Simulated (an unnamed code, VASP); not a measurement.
AlN in VASP and in the unnamed code

```
Al N
1.0
     3.13024    0.00000    0.00000
    -1.56512    2.71087    0.00000
     0.00000    0.00000    5.01798
Al N
2 2
Direct
  0.33333 0.66667 0.00173
  0.66667 0.33333 0.50173
  0.11954 0.51016 0.38327
  0.66667 0.33333 0.88327
```

Alike in both runs: task single point; functional PBE; k mesh 12 × 12 × 6; occupations gaussian, width 0.05 eV; no spin polarisation.

|  | VASP | unnamed code |
| --- | --- | --- |
| version | VASP 6.6.1 | unnamed code |
| potentials or method | VASP PAW PBE potentials, release 64 (Al, N) | scalar-relativistic, plane waves, PAW |
| plane-wave cutoff (eV) | 520 | 420 |
| valence electrons in the cell | 16 | 16 |

```csv
,VASP,unnamed code,unnamed code less VASP
gap on the k mesh at the Fermi level (eV),3.33,3.34,+0.008
least direct gap on the mesh (eV),3.33,3.34,+0.008
rms of the force components (eV/Å),11.464,11.595,+0.1311
```

Atom by atom the forces differ by 0.132 eV/Å (rms over components).

Cost of the runs:

|  | VASP | unnamed code |
| --- | --- | --- |
| wall time | not given | 22 s |
| run on | 1 core | 1 thread |
| processor | Intel Xeon 6975P-C (Granite Rapids) | Arm Neoverse V1 |
| launch command | `mpirun -np 1 vasp_std > vasp.out` | `dft run input.yaml --threads 1 --pin off --max-ram 2560MiB --backend cpu --events-out ev --progress --plain --runs-dir out` |

Each time is that of a single run on a host shared with other jobs, which can slow it. A time includes anything else that the run computed. The unnamed code was a development build. These times show the scale of the cost.
